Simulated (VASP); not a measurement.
# Co (P6_3/mmc) in VASP: notebook

Runs on Co. Level: r2SCAN. Tasks: single point.

Program: VASP 6.6.1. These are calculated values, not measurements. Logs are shortened: lines on timing, memory, paths and dates and some standing lists are left out, and cuts for length are marked.

### Step 1. The cell of the first run

Symmetry: P6_3/mmc, No. 194, hexagonal system. Conventional cell: a = 2.427 Å, b = 2.427 Å, c = 3.913 Å, α = 90.00°, β = 90.00°, γ = 120.00°. Within 3.2 Å of Co (site symmetry -6m2) lie 12 Co at 2.41 to 2.43 Å.

### Step 2. Single point, r2SCAN

File POSCAR:

```
Co
1.0
    2.4271453599      0.0000000000      0.0000000000
   -1.2135726799      2.1019695403      0.0000000000
    0.0000000000      0.0000000000      3.9126468420
Co
2
Direct
    0.3333333333      0.6666666667      0.2500000000
    0.6666666667      0.3333333333      0.7500000000
```

File INCAR.step1:

```
PREC = Accurate
ENCUT = 660
ISMEAR = -1
SIGMA = 0.6
LREAL = F
LASPH = T
NELM = 120
NBANDS = 16
GGA = PE
ALGO = Normal
EDIFF = 1E-5
LWAVE = T
LCHARG = F
GGA_COMPAT = F
```

File INCAR.step2:

```
PREC = Accurate
ENCUT = 660
EDIFF = 1E-6
ISMEAR = -1
SIGMA = 0.6
LREAL = F
LASPH = T
NELM = 120
ALGO = Normal
ISIF = 2
LWAVE = F
LCHARG = F
METAGGA = R2SCAN
LMIXTAU = T
NBANDS = 16
ISTART = 1
GGA_COMPAT = F
```

File KPOINTS:

```
regular mesh
0
Gamma
  15 15 8
```

Potentials or basis: VASP PAW PBE potentials, release 64 (Co).

Run with:

```bash
$ cat potpaw_PBE.64/Co/POTCAR > POTCAR
$ cp INCAR.step1 INCAR
$ mpirun -np 1 vasp_std > vasp.out
$ cp INCAR.step2 INCAR
$ mpirun -np 1 vasp_std > vasp.out
```

OUTCAR:

```text
PREC = Accurate
   ENCUT = 660
   EDIFF = 1E-6
   ISMEAR = -1
   LREAL = F
   LASPH = T
   NELM = 120
   ISIF = 2
   METAGGA = R2SCAN
   ISTART = 1

 ion  position               nearest neighbor table
   1  0.333  0.667  0.250-   2 2.41   2 2.41   2 2.41   2 2.41   2 2.41   2 2.41
   2  0.667  0.333  0.750-   1 2.41   1 2.41   1 2.41   1 2.41   1 2.41   1 2.41

  LATTYP: Found a hexagonal cell.
 ALAT       =     2.4271453599
 C/A-ratio  =     1.6120364716

  Lattice vectors:

 A1 = (   2.4271453599,   0.0000000000,   0.0000000000)
 A2 = (  -1.2135726799,   2.1019695403,   0.0000000000)
 A3 = (   0.0000000000,   0.0000000000,   3.9126468420)

Analysis of symmetry for initial positions (statically):
=====================================================================
 Subroutine PRICEL returns:
 Original cell was already a primitive cell.

 Routine SETGRP: Setting up the symmetry group for a
 hexagonal supercell.

 Subroutine GETGRP returns: Found 24 space group operations
 (whereof 12 operations were pure point group operations)
 out of a pool of 24 trial point group operations.

The static configuration has the point symmetry D_3d.
 The point group associated with its full space group is D_6h.

Analysis of symmetry for dynamics (positions and initial velocities):
=====================================================================
 Subroutine PRICEL returns:
 Original cell was already a primitive cell.

 Routine SETGRP: Setting up the symmetry group for a
 hexagonal supercell.

 Subroutine GETGRP returns: Found 24 space group operations
 (whereof 12 operations were pure point group operations)
 out of a pool of 24 trial point group operations.

The dynamic configuration has the point symmetry D_3d.
 The point group associated with its full space group is D_6h.

 Subroutine INISYM returns: Found 24 space group operations
 (whereof 12 operations are pure point group operations),
 and found     1 'primitive' translations

----------------------------------------------------------------------------------------

                                     Primitive cell

  volume of cell :      19.9615

  direct lattice vectors                    reciprocal lattice vectors
     2.427145360  0.000000000  0.000000000     0.412006638  0.237872143  0.000000000
    -1.213572680  2.101969540  0.000000000     0.000000000  0.475744287  0.000000000
     0.000000000  0.000000000  3.912646842     0.000000000  0.000000000  0.255581462

  length of vectors
     2.427145360  2.427145360  3.912646842     0.475744287  0.475744287  0.255581462

  position of ions in fractional coordinates (direct lattice)
     0.333333333  0.666666667  0.250000000
     0.666666667  0.333333333  0.750000000

  ion indices of the primitive-cell ions
   primitive index   ion index
                 1           1
                 2           2

----------------------------------------------------------------------------------------

 KPOINTS: regular mesh

Automatic generation of k-mesh.
 Grid dimensions read from file:
 generate k-points for:   15   15    8

 Generating k-lattice:

  Cartesian coordinates                     Fractional coordinates (reciprocal lattice)
     0.027467109  0.015858143  0.000000000     0.066666667  0.000000000  0.000000000
     0.000000000  0.031716286  0.000000000     0.000000000  0.066666667  0.000000000
     0.000000000  0.000000000  0.031947683     0.000000000  0.000000000  0.125000000

  Length of vectors
     0.031716286  0.031716286  0.031947683

  Shift w.r.t. Gamma in fractional coordinates (k-lattice)
     0.000000000  0.000000000  0.000000000

 Subroutine IBZKPT returns following result:
 ===========================================

 Found    135 irreducible k-points:

 Following reciprocal coordinates:
            Coordinates               Weight
  0.000000  0.000000  0.000000      1.000000
  0.066667 -0.000000  0.000000      6.000000
  0.133333 -0.000000  0.000000      6.000000
  0.200000  0.000000  0.000000      6.000000
  0.266667 -0.000000  0.000000      6.000000
  0.333333  0.000000  0.000000      6.000000
[... 16 lines left out ...]
  0.333333  0.200000  0.000000     12.000000
  0.400000  0.200000  0.000000      6.000000
 [... further k-points ...]
   k-points           NKPTS =    135   k-points in BZ     NKDIM =    135   number of bands    NBANDS=     16
   number of dos      NEDOS =    301   number of ions     NIONS =      2
   total plane-waves  NPLWV =  14400
   dimension x,y,z NGX =    20 NGY =   20 NGZ =   36
   dimension x,y,z NGXF=    40 NGYF=   40 NGZF=   72
   ions per type =               2
   NGX,Y,Z   is equivalent  to a cutoff of  13.70, 13.70, 15.30 a.u.
   NGXF,Y,Z  is equivalent  to a cutoff of  27.40, 27.40, 30.59 a.u.
 SYSTEM =  unknown system
   PREC   = accura    normal or accurate (medium, high low for compatibility)
   ISTART =      1    job   : 0-new  1-cont  2-samecut
   ICHARG =      0    charge: 1-file 2-atom 10-const
   ISPIN  =      1    spin polarized calculation?
   LNONCOLLINEAR =      F non collinear calculations
   LSORBIT =      F    spin-orbit coupling
   LASPH  =      T    aspherical Exc in radial PAW
   ENCUT  =  660.0 eV  48.51 Ry    6.96 a.u.   5.08  5.08  8.20*2*pi/ulx,y,z
   NELM   =    120;   NELMIN=  2; NELMDL=  0     # of ELM steps
   EDIFF  = 0.1E-05   stopping-criterion for ELM
   LREAL  =      F    real-space projection
   EDIFFG = 0.1E-04   stopping-criterion for IOM
   NSW    =      0    number of steps for IOM
   IBRION =     -1    ionic relax: 0-MD 1-quasi-New 2-CG
   NFREE  =      0    steps in history (QN), initial steepest desc. (CG)
   ISIF   =      2    stress and relaxation
   ISYM   =      2    0-nonsym 1-usesym 2-fastsym
   POTIM  = 0.5000    time-step for ionic-motion
   TEBEG  =    0.0;   TEEND  =   0.0 temperature during run
   PSTRESS=    0.0 pullay stress
   NELECT =      18.0000    total number of electrons
   NUPDOWN=      -1.0000    fix difference up-down
   EMIN   =  10.00;   EMAX   =-10.00  energy-range for DOS
   EFERMI =   0.00;   METHOD = LEGACY
   ISMEAR =    -1;   SIGMA  =   0.60  broadening in eV -4-tet -1-fermi 0-gaus
   EFERMI_NEDOS =   21; number of points for ismear=-14 and -15
   IALGO  =     38    algorithm
   IMIX   =      4    mixing-type and parameters
     AMIX     =   0.40;   BMIX     =  1.00
     AMIX_MAG =   1.60;   BMIX_MAG =  1.00
  volume/ion in A,a.u.               =       9.98        67.35
  Fermi-wavevector in a.u.,A,eV,Ry     =   1.581617  2.988823 34.035150  2.501513
  Thomas-Fermi vector in A             =   2.681665
   LORBIT       =      0    0 simple, 1 ext, 2 COOP (PROOUT), +10 PAW based schemes
   METAGGA = R2SCAN    functional components
   LHFCALC =     F    Hartree Fock is set to
   AEXX    =    0.0000 exact exchange contribution
   IVDW    =     0    specifies the selected vdW correction
   LEPSILON=     F    determine dielectric tensor
   LRPA    =     F    only Hartree local field effects (RPA)
 non-spin polarized calculation
  energy-cutoff  :      660.00
  volume of cell :       19.96
 maximum number of plane-waves:       783
   NGX = 11   NGY = 11   NGZ = 17

 number of electron      18.0000007 magnetization

 Free energy of the ion-electron system (eV)
  ---------------------------------------------------
  ext. energy  EPLUGINS =         0.00000000
  ---------------------------------------------------
  free energy    TOTEN  =       -27.49524517 eV

  energy without entropy =      -24.00995049  energy(sigma->0) =      -25.75259783

 E-fermi :  11.4279     XC(G=0): -15.1811

 val. band max:       11.4232509412   @ k =   0.3333   0.2000   0.3750
 cond. band min:      11.4352954980   @ k =   0.2000   0.2000   0.1250
 fundamental gap:      0.0120445568
 Fermi energy:        11.4278977637

 k-point     1 :       0.0000    0.0000    0.0000
  band No.  band energies     occupation
      1       1.4722      2.00000
      2       6.0440      1.99975
      3       9.3212      1.94200
      4       9.3228      1.94186
      5       9.3228      1.94186
      6       9.7221      1.88992
[... 8 lines left out ...]
     15      38.4184      0.00000
     16      38.7461      0.00000

 k-point     2 :       0.0667   -0.0000    0.0000
  band No.  band energies     occupation
      1       1.6455      2.00000
      2       6.1556      1.99969
      3       9.0926      1.96001
      4       9.4112      1.93294
      5       9.5178      1.92042
      6       9.6766      1.89753
[... 8 lines left out ...]
     15      36.2628      0.00000
     16      36.8593      0.00000

 k-point     3 :       0.1333   -0.0000    0.0000
  band No.  band energies     occupation
      1       2.1540      2.00000
      2       6.4570      1.99950
      3       8.8065      1.97499
      4       9.2039      1.95206
      5       9.5158      1.92067
      6       9.6667      1.89913
[... 8 lines left out ...]
     15      34.6871      0.00000
     16      35.1172      0.00000

 k-point     4 :       0.2000    0.0000    0.0000
  band No.  band energies     occupation
      1       2.9592      2.00000
      2       6.8296      1.99906
      3       8.4374      1.98640
      4       8.5159      1.98452
      5       9.3643      1.93782
      6       9.7283      1.88883
[... 8 lines left out ...]
     15      32.7005      0.00000
     16      34.2829      0.00000

 k-point     5 :       0.2667   -0.0000    0.0000
  band No.  band energies     occupation
      1       3.9805      1.99999
      2       7.0434      1.99866
      3       7.8188      1.99513
      4       8.3503      1.98823
      5       9.3095      1.94309
      6       9.5189      1.92028
[... 8 lines left out ...]
     15      30.9581      0.00000
     16      32.5287      0.00000

 k-point     6 :       0.3333    0.0000    0.0000
  band No.  band energies     occupation
      1       5.0574      1.99995
      2       6.9702      1.99881
      3       7.3561      1.99774
      4       8.3726      1.98779
      5       9.3343      1.94077
      6       9.4412      1.92962
[... 8 lines left out ...]
     15      29.5260      0.00000
     16      29.9599      0.00000

 k-point     7 :       0.4000   -0.0000    0.0000
  band No.  band energies     occupation
      1       5.9200      1.99979
      2       6.7827      1.99913
      3       7.0491      1.99865
      4       8.5583      1.98339
      5       9.1982      1.95250
      6       9.4087      1.93321
[... 8 lines left out ...]
     15      27.6493      0.00000
     16      28.4891      0.00000

 k-point     8 :       0.4667    0.0000    0.0000
  band No.  band energies     occupation
      1       6.3811      1.99956
      2       6.6080      1.99935
      3       6.8963      1.99895
      4       8.8050      1.97505
      5       9.1263      1.95775
      6       9.3374      1.94047
[... 8 lines left out ...]
     15      25.8342      0.00000
     16      27.5661      0.00000

 k-point     9 :       0.0667    0.0667    0.0000
  band No.  band energies     occupation
      1       1.9866      2.00000
      2       6.3636      1.99957
      3       8.8818      1.97169
      4       9.4458      1.92910
      5       9.5708      1.91339
      6       9.6051      1.90853
[... 8 lines left out ...]
     15      33.5749      0.00000
     16      37.4758      0.00000
[... 172 lines left out ...]
 k-point    19 :       0.3333    0.1333    0.0000
  band No.  band energies     occupation
      1       6.2916      1.99962
      2       7.0275      1.99869
      3       7.0970      1.99853
      4       8.1919      1.99095
      5       8.9911      1.96613
      6       9.4256      1.93136
[... 8 lines left out ...]
     15      24.9790      0.00000
     16      27.9897      0.00000

 k-point    20 :       0.4000    0.1333    0.0000
  band No.  band energies     occupation
      1       6.6994      1.99924
      2       6.8737      1.99899
      3       6.9732      1.99881
      4       8.4183      1.98682
      5       8.9960      1.96586
      6       9.2749      1.94620
[... 8 lines left out ...]
     15      24.3707      0.00000
     16      26.1228      0.00000

 k-point    21 :       0.2000    0.2000    0.0000
  band No.  band energies     occupation
      1       5.4026      1.99991
      2       7.4147      1.99751
      3       7.4884      1.99719
      4       7.7353      1.99576
      5       8.9914      1.96612
      6       9.4718      1.92608
[... 8 lines left out ...]
     15      24.4963      0.00000
     16      31.4790      0.00000

 k-point    22 :       0.2667    0.2000    0.0000
  band No.  band energies     occupation
      1       6.3280      1.99959
      2       7.2003      1.99826
      3       7.3704      1.99769
      4       7.7650      1.99555
      5       8.8847      1.97156
      6       9.4776      1.92538
[... 8 lines left out ...]
     15      23.6303      0.00000
     16      29.5061      0.00000

 k-point    23 :       0.3333    0.2000    0.0000
  band No.  band energies     occupation
      1       6.8942      1.99895
      2       7.0721      1.99859
      3       7.1919      1.99828
      4       7.9871      1.99356
      5       8.8778      1.97188
      6       9.2672      1.94687
[... 8 lines left out ...]
     15      23.7873      0.00000
     16      27.3713      0.00000

 k-point    24 :       0.4000    0.2000    0.0000
  band No.  band energies     occupation
      1       7.0296      1.99869
      2       7.0498      1.99865
      3       7.1194      1.99848
      4       8.1280      1.99186
      5       8.9117      1.97027
      6       9.1561      1.95565
[... 8 lines left out ...]
     15      24.2338      0.00000
     16      26.0456      0.00000

 [... further k-points ...]
[... 5 lines left out ...]
  --------------------------------------------------------------------------------------
  -------------------------------------------------------------------------------------
  Total        1.8863720      1.8863720      2.1380770      0.0000000      0.0000000      0.0000000
  in kB      151.4066877    151.4066877    171.6094025      0.0000000      0.0000000      0.0000000
  external PRESSURE =     158.1409259 kB  Pullay stress =       0.0000000 kB

 VOLUME and BASIS-vectors are now :
 -----------------------------------------------------------------------------
  energy-cutoff  :      660.00
  volume of cell :       19.96
      direct lattice vectors                 reciprocal lattice vectors
     2.427145360  0.000000000  0.000000000     0.412006638  0.237872143  0.000000000
    -1.213572680  2.101969540  0.000000000     0.000000000  0.475744287  0.000000000
     0.000000000  0.000000000  3.912646842     0.000000000  0.000000000  0.255581462

 POSITION                                       TOTAL-FORCE (eV/Angst)
 -----------------------------------------------------------------------------------
     -0.00000      1.40131      0.97816         0.000000     -0.000000      0.000000
      1.21357      0.70066      2.93449        -0.000000      0.000000      0.000000
 -----------------------------------------------------------------------------------
    total drift:                                0.000000     -0.000000     -0.000000

  FREE ENERGIE OF THE ION-ELECTRON SYSTEM (eV)
  ---------------------------------------------------
  free  energy   TOTEN  =       -27.4952451651 eV

  energy  without entropy=      -24.0099504857  energy(sigma->0) =      -25.75259783
```

Wall time 2.1 min (1 thread of Intel Xeon 8481C, shared host); peak memory 0.19 GiB.

What came out:

| Quantity | Value |
| --- | --- |
| Free energy | -27.4952 eV |
| Pressure | 15.8 GPa |
| Band gap on the k mesh | zero (bands 9 and 10 overlap by 1.71 eV) |

Caveat: the cell stands under pressure; so wide a smearing shifts energies and pressures; the PAW data sets were made with another functional, which shifts forces and pressure a little; the run has no spin polarisation. Spin polarisation is off, so any magnetic state and its effect on volume and gap are missing.

### Step 3. Single point, r2SCAN

POSCAR is that of step 2.

File INCAR.step1:

```
SYSTEM = Co
PREC     = Accurate       ! precision mode
ENCUT    = 660            ! plane-wave cutoff, eV
ISMEAR   = -1             ! smearing method
SIGMA    = 0.1            ! smearing width, eV
LREAL    = .FALSE.        ! projectors in reciprocal space
LASPH    = .TRUE.         ! aspherical terms in the spheres
NELM     = 120            ! most SCF steps
NBANDS   = 16             ! bands
GGA      = PE             ! functional
ALGO     = Normal         ! electronic algorithm
EDIFF    = 1E-5           ! SCF threshold, eV
LWAVE    = .TRUE.         ! write WAVECAR
LCHARG   = .FALSE.        ! write CHGCAR
GGA_COMPAT= .FALSE.
```

File INCAR.step2:

```
SYSTEM = Co
PREC     = Accurate       ! precision mode
ENCUT    = 660            ! plane-wave cutoff, eV
EDIFF    = 1E-6           ! SCF threshold, eV
ISMEAR   = -1             ! smearing method
SIGMA    = 0.1            ! smearing width, eV
LREAL    = .FALSE.        ! projectors in reciprocal space
LASPH    = .TRUE.         ! aspherical terms in the spheres
NELM     = 120            ! most SCF steps
ALGO     = Normal         ! electronic algorithm
ISIF     = 2              ! what is computed and relaxed
LWAVE    = .FALSE.        ! write WAVECAR
LCHARG   = .TRUE.         ! write CHGCAR
METAGGA  = R2SCAN         ! meta-GGA
LMIXTAU  = .TRUE.       
LELF     = .TRUE.         ! ELF
LVHAR    = .TRUE.       
NBANDS   = 16             ! bands
ISTART   = 1            
GGA_COMPAT= .FALSE.
```

File KPOINTS:

```
regular mesh
0
G
  12 12 7
  0 0 0
```

Potentials or basis: VASP PAW PBE potentials, release 64 (Co).

Run with:

```bash
$ cat potpaw_PBE.64/Co/POTCAR > POTCAR
$ cp INCAR.step1 INCAR
$ mpirun -np 1 vasp_std > vasp.out
$ cp INCAR.step2 INCAR
$ mpirun -np 1 vasp_std > vasp.out
```

Run time: 1.8 min. Hardware: 1 thread of Intel Xeon 8481C, shared host; peak memory 0.17 GiB.

It converged, with:

| Property | Result |
| --- | --- |
| Free energy | -25.4953 eV |
| Pressure | 0.1 GPa |
| Band gap on the k mesh | zero (bands 9 and 10 overlap by 1.63 eV) |

Levels at points of the mesh, in eV from the Fermi level:
```
           k point  band 6  band 7  band 8  band 9  band 10  band 11  band 12  band 13
(0.00, 0.00, 0.00)   -1.63   -1.63   -1.24   -1.24    -0.16     0.11     0.11     7.94
(0.50, 0.00, 0.00)   -2.03   -1.58    0.28    0.40     0.46     2.11     4.33    11.01
```

Caveat: the PAW data sets were made with another functional, which shifts forces and pressure a little; the run has no spin polarisation. Spin polarisation is off, so any magnetic state and its effect on volume and gap are missing.
